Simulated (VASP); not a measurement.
# TaAs (I4_1md) in VASP: single point with PBE

Aim: the single point of TaAs with PBE.

All numbers are computed with VASP 6.6.1; they aren't measurements. Logs are shortened: lines on timing, memory, paths and dates and some standing lists are left out, and cuts for length are marked.

### 1 The cell of the first run

It takes space group I4_1md (No. 109, tetragonal). Conventional cell: a = 3.444 Å, b = 3.444 Å, c = 11.736 Å, α = 90.00°, β = 90.00°, γ = 90.00°. Ta (site symmetry 2mm) has 6 As at 2.61 to 2.62 Å and 8 Ta at 3.40 to 3.44 Å within 3.5 Å. Within 3.5 Å of As (site symmetry 2mm) lie 6 Ta at 2.61 to 2.62 Å and 8 As at 3.40 to 3.44 Å.

### 2 Single point, PBE

Input file INCAR:

```
SYSTEM = TaAs
PREC = Accurate ; ENCUT = 500
EDIFF = 1E-6 ; ISMEAR = 0
SIGMA = 0.01 ; LREAL = .False.
LASPH = .True. ; NELM = 120
ALGO = Normal ; ISIF = 2
LWAVE = .False. ; LCHARG = .True.
GGA = PE ; LELF = .True.
LVHAR = .True. ; NBANDS = 24
ISYM = 0 ; GGA_COMPAT = .False.
```

Input file KPOINTS:

```
regular mesh
0
Gamma
  4 4 5
  0 0 0
```

Input file POSCAR:

```
TaAs
1.0
   -1.7218133622      1.7218133622      5.8679415361
    1.7218133622     -1.7218133622      5.8679415361
    1.7218133622      1.7218133622     -5.8679415361
Ta As
2 2
Direct
    0.4999673000      0.4999673000      0.0000000000
    0.2499673000      0.7499673000      0.5000000000
    0.0826321200      0.0826321200      0.0000000000
    0.8326321200      0.3326321200      0.5000000000
```

Potentials or basis: VASP PAW PBE potentials, release 64 (Ta_pv, As).

The run is started by

```sh
cat potpaw_PBE.64/Ta_pv/POTCAR potpaw_PBE.64/As/POTCAR > POTCAR
mpirun -np 1 vasp_std > vasp.out
```

OUTCAR:

```text
SYSTEM = TaAs
   PREC = Accurate
   ENCUT = 500
   EDIFF = 1E-6
   ISMEAR = 0
   LREAL = .False.
   LASPH = .True.
   NELM = 120
   ISIF = 2
   GGA = PE
   ISYM = 0

 ion  position               nearest neighbor table
   1  0.500  0.500  0.000-   4 2.61   4 2.61   3 2.62   3 2.62   3 2.62   3 2.62   2 3.40   2 3.40
                             2 3.40   2 3.40
   2  0.250  0.750  0.500-   3 2.61   3 2.61   4 2.62   4 2.62   4 2.62   4 2.62   1 3.40   1 3.40
                             1 3.40   1 3.40
   3  0.083  0.083  0.000-   2 2.61   2 2.61   1 2.62   1 2.62   1 2.62   1 2.62
   4  0.833  0.333  0.500-   1 2.61   1 2.61   2 2.62   2 2.62   2 2.62   2 2.62

IMPORTANT INFORMATION: All symmetrisations will be switched off!
NOSYMM: (Re-)initialisation of all symmetry stuff for point group C_1.

----------------------------------------------------------------------------------------

                                     Primitive cell

  volume of cell :      69.5854

  direct lattice vectors                    reciprocal lattice vectors
    -1.721813362  1.721813362  5.867941536     0.000000000  0.290391520  0.085208756
     1.721813362 -1.721813362  5.867941536     0.290391520  0.000000000  0.085208756
     1.721813362  1.721813362 -5.867941536     0.290391520  0.290391520  0.000000000

  length of vectors
     6.353111079  6.353111079  6.353111079     0.302634709  0.302634709  0.410675626

  position of ions in fractional coordinates (direct lattice)
     0.499967300  0.499967300  0.000000000
     0.249967300  0.749967300  0.500000000
     0.082632120  0.082632120  0.000000000
     0.832632120  0.332632120  0.500000000

  ion indices of the primitive-cell ions
   primitive index   ion index
                 1           1
                 2           2
                 3           3
                 4           4

----------------------------------------------------------------------------------------

 KPOINTS: regular mesh

Automatic generation of k-mesh.
 Grid dimensions read from file:
 generate k-points for:    4    4    5

 Generating k-lattice:

  Cartesian coordinates                     Fractional coordinates (reciprocal lattice)
     0.000000000  0.072597880  0.021302189     0.250000000  0.000000000  0.000000000
     0.072597880  0.000000000  0.021302189     0.000000000  0.250000000  0.000000000
     0.058078304  0.058078304  0.000000000     0.000000000  0.000000000  0.200000000

[... 71 lines left out ...]
   ICHARG =      2    charge: 1-file 2-atom 10-const
   ISPIN  =      1    spin polarized calculation?
   LNONCOLLINEAR =      F non collinear calculations
   LSORBIT =      F    spin-orbit coupling
   LASPH  =      T    aspherical Exc in radial PAW
   ENCUT  =  500.0 eV  36.75 Ry    6.06 a.u.  11.58 11.58 11.58*2*pi/ulx,y,z
   NELM   =    120;   NELMIN=  2; NELMDL= -5     # of ELM steps
   EDIFF  = 0.1E-05   stopping-criterion for ELM
   LREAL  =      F    real-space projection
   EDIFFG = 0.1E-04   stopping-criterion for IOM
   NSW    =      0    number of steps for IOM
   IBRION =     -1    ionic relax: 0-MD 1-quasi-New 2-CG
   NFREE  =      0    steps in history (QN), initial steepest desc. (CG)
   ISIF   =      2    stress and relaxation
   ISYM   =      0    0-nonsym 1-usesym 2-fastsym
   POTIM  = 0.5000    time-step for ionic-motion
   TEBEG  =    0.0;   TEEND  =   0.0 temperature during run
   PSTRESS=    0.0 pullay stress
   NELECT =      32.0000    total number of electrons
   NUPDOWN=      -1.0000    fix difference up-down
   EMIN   =  10.00;   EMAX   =-10.00  energy-range for DOS
   EFERMI =   0.00;   METHOD = LEGACY
   ISMEAR =     0;   SIGMA  =   0.01  broadening in eV -4-tet -1-fermi 0-gaus
   EFERMI_NEDOS =   21; number of points for ismear=-14 and -15
   IALGO  =     38    algorithm
   IMIX   =      4    mixing-type and parameters
     AMIX     =   0.40;   BMIX     =  1.00
     AMIX_MAG =   1.60;   BMIX_MAG =  1.00
  volume/ion in A,a.u.               =      17.40       117.40
  Fermi-wavevector in a.u.,A,eV,Ry     =   1.263627  2.387909 21.725142  1.596753
  Thomas-Fermi vector in A             =   2.396974
   LORBIT       =      0    0 simple, 1 ext, 2 COOP (PROOUT), +10 PAW based schemes
   GGA     = PE    functional components
   LHFCALC =     F    Hartree Fock is set to
   AEXX    =    0.0000 exact exchange contribution
   IVDW    =     0    specifies the selected vdW correction
   LEPSILON=     F    determine dielectric tensor
   LRPA    =     F    only Hartree local field effects (RPA)
 non-spin polarized calculation
 Gauss-broadening in eV      SIGMA  =   0.01
  energy-cutoff  :      500.00
  volume of cell :       69.59
 maximum number of plane-waves:      1782
 NGX is ok and might be reduce to    48

 number of electron      32.0000002 magnetization

 Free energy of the ion-electron system (eV)
  ---------------------------------------------------
  ext. energy  EPLUGINS =         0.00000000
  ---------------------------------------------------
  free energy    TOTEN  =       -35.12995769 eV

  energy without entropy =      -35.12995769  energy(sigma->0) =      -35.12995769

 E-fermi :   6.7898     XC(G=0): -11.9088

 val. band max:        6.7212507132   @ k =  -0.2500   0.5000   0.2000
 cond. band min:       7.0887639672   @ k =  -0.2500   0.2500   0.0000
 fundamental gap:      0.3675132539
 Fermi energy:         6.7898301069

 k-point     1 :       0.0000    0.0000    0.0000
  band No.  band energies     occupation
      1     -28.0069      2.00000
      2     -27.9620      2.00000
      3     -27.9619      2.00000
      4     -27.8149      2.00000
      5     -27.8149      2.00000
      6     -27.7705      2.00000
[... 637 lines left out ...]
     23      11.2174      0.00000
     24      12.9904      0.00000

 [... further k-points ...]
[... 5 lines left out ...]
  --------------------------------------------------------------------------------------
  -------------------------------------------------------------------------------------
  Total        1.2222165      1.2222895      0.7852156     -0.0368994      0.0155684      0.0155680
  in kB       28.1410819     28.1427638     18.0792999     -0.8495942      0.3584575      0.3584473
  external PRESSURE =      24.7877152 kB  Pullay stress =       0.0000000 kB

 VOLUME and BASIS-vectors are now :
 -----------------------------------------------------------------------------
  energy-cutoff  :      500.00
  volume of cell :       69.59
      direct lattice vectors                 reciprocal lattice vectors
    -1.721813362  1.721813362  5.867941536     0.000000000  0.290391520  0.085208756
     1.721813362 -1.721813362  5.867941536     0.290391520  0.000000000  0.085208756
     1.721813362  1.721813362 -5.867941536     0.290391520  0.290391520  0.000000000

 POSITION                                       TOTAL-FORCE (eV/Angst)
 -----------------------------------------------------------------------------------
      0.00000      0.00000      5.86756        -0.003652      0.004151      0.041668
      1.72181      0.00000      2.93359         0.004150     -0.003651      0.041665
      0.00000      0.00000      0.96976        -0.002483      0.001985     -0.041660
      0.00000      1.72181      3.90373         0.001985     -0.002484     -0.041673
 -----------------------------------------------------------------------------------
    total drift:                               -0.000002     -0.000000      0.000243

  FREE ENERGIE OF THE ION-ELECTRON SYSTEM (eV)
  ---------------------------------------------------
  free  energy   TOTEN  =       -35.1299576856 eV

  energy  without entropy=      -35.1299576856  energy(sigma->0) =      -35.12995769
```

OSZICAR:

```text
N       E                     dE             d eps       ncg     rms          rms(c)
DAV:   1     0.233548727486E+03    0.23355E+03   -0.16079E+04  2016   0.125E+03
DAV:   2    -0.274840873776E+02   -0.26103E+03   -0.25016E+03  2360   0.344E+02
DAV:   3    -0.367917724056E+02   -0.93077E+01   -0.91226E+01  2656   0.593E+01
DAV:   4    -0.369142462320E+02   -0.12247E+00   -0.12240E+00  2280   0.697E+00
DAV:   5    -0.369156620164E+02   -0.14158E-02   -0.14156E-02  2656   0.659E-01    0.211E+01
DAV:   6    -0.352339853026E+02    0.16817E+01   -0.41064E+00  2424   0.127E+01    0.894E+00
DAV:   7    -0.351451425972E+02    0.88843E-01   -0.40646E-01  2664   0.411E+00    0.266E+00
DAV:   8    -0.351300407099E+02    0.15102E-01   -0.32350E-02  2248   0.865E-01    0.238E-01
DAV:   9    -0.351299353004E+02    0.10541E-03   -0.25848E-03  2584   0.280E-01    0.120E-01
DAV:  10    -0.351299664597E+02   -0.31159E-04   -0.30084E-04  2408   0.137E-01    0.180E-02
DAV:  11    -0.351299612357E+02    0.52240E-05   -0.12571E-05  2552   0.261E-02    0.119E-02
DAV:  12    -0.351299588502E+02    0.23855E-05   -0.19712E-06  2064   0.143E-02    0.480E-03
DAV:  13    -0.351299575585E+02    0.12917E-05   -0.11484E-06  1384   0.917E-03    0.130E-03
DAV:  14    -0.351299576856E+02   -0.12707E-06   -0.13732E-07  1240   0.265E-03
   1 F= -.35129958E+02 E0= -.35129958E+02  d E =-.105906E-23
```

stdout:

```text
POSCAR found type information on POSCAR TaAs
 POSCAR found :  2 types and       4 ions
 scaLAPACK will be used
 LDA part: xc-table for (Slater+PW92), standard interpolation
 -----------------------------------------------------------------------------
|                                                                             |
|           W    W    AA    RRRRR   N    N  II  N    N   GGGG   !!!           |
|           W    W   A  A   R    R  NN   N  II  NN   N  G    G  !!!           |
|           W    W  A    A  R    R  N N  N  II  N N  N  G       !!!           |
|           W WW W  AAAAAA  RRRRR   N  N N  II  N  N N  G  GGG   !            |
|           WW  WW  A    A  R   R   N   NN  II  N   NN  G    G                |
|           W    W  A    A  R    R  N    N  II  N    N   GGGG   !!!           |
|                                                                             |
|     Your reciprocal lattice and k-lattice belong to different lattice       |
|     classes:                                                                |
|                                                                             |
|        The reciprocal lattice is body-centered tetragonal,                  |
|        whereas your k-lattice is base-centered monoclinic.                  |
|                                                                             |
|     Results are often still useful ...                                      |
|                                                                             |
 -----------------------------------------------------------------------------

 POSCAR, INCAR and KPOINTS ok, starting setup
 FFT: planning ... GRIDC
 FFT: planning ... GRID_SOFT
 FFT: planning ... GRID
 WAVECAR not read
 entering main loop
```

It took 3.5 min on 1 thread of Intel Xeon 8481C, shared host; peak memory 0.33 GiB.

What came out:

```
Free energy            : -35.1300 eV
Pressure               : 2.5 GPa
Largest force          : 0.042 eV/Å
Band gap on the k mesh : 0.37 eV (least direct gap 0.41 eV)
```

Forces on the atoms (eV/Å):
```
Ta  -0.004  0.004  0.042
Ta   0.004 -0.004  0.042
As  -0.002  0.002 -0.042
As   0.002 -0.002 -0.042
```

Stress tensor (GPa, compression positive):
```
 2.81 -0.08  0.04
-0.08  2.81  0.04
 0.04  0.04  1.81
```

Levels at points of the mesh, in eV from the valence-band top:
| k point | band 12 | band 13 | band 14 | band 15 | band 16 | band 17 | band 18 | band 19 | band 20 | band 21 |
| --- | --- | --- | --- | --- | --- | --- | --- | --- | --- | --- |
| (0.00, 0.00, 0.00) | -2.21 | -2.09 | -1.70 | -1.38 | -1.38 | 1.18 | 1.84 | 2.58 | 3.36 | 3.36 |
| (0.50, 0.00, 0.00) | -3.16 | -2.18 | -2.07 | -1.33 | -0.02 | 0.39 | 1.63 | 2.51 | 2.72 | 3.32 |
| (0.00, 0.50, 0.00) | -3.16 | -2.18 | -2.07 | -1.33 | -0.02 | 0.39 | 1.63 | 2.51 | 2.72 | 3.32 |
| (0.50, 0.50, 0.00) | -4.83 | -2.95 | -2.95 | -0.87 | -0.87 | 3.07 | 3.07 | 3.33 | 3.33 | 4.05 |

Caveat: spin-orbit coupling is left out, which moves the levels of the heavy elements. A k mesh can miss the band edges.
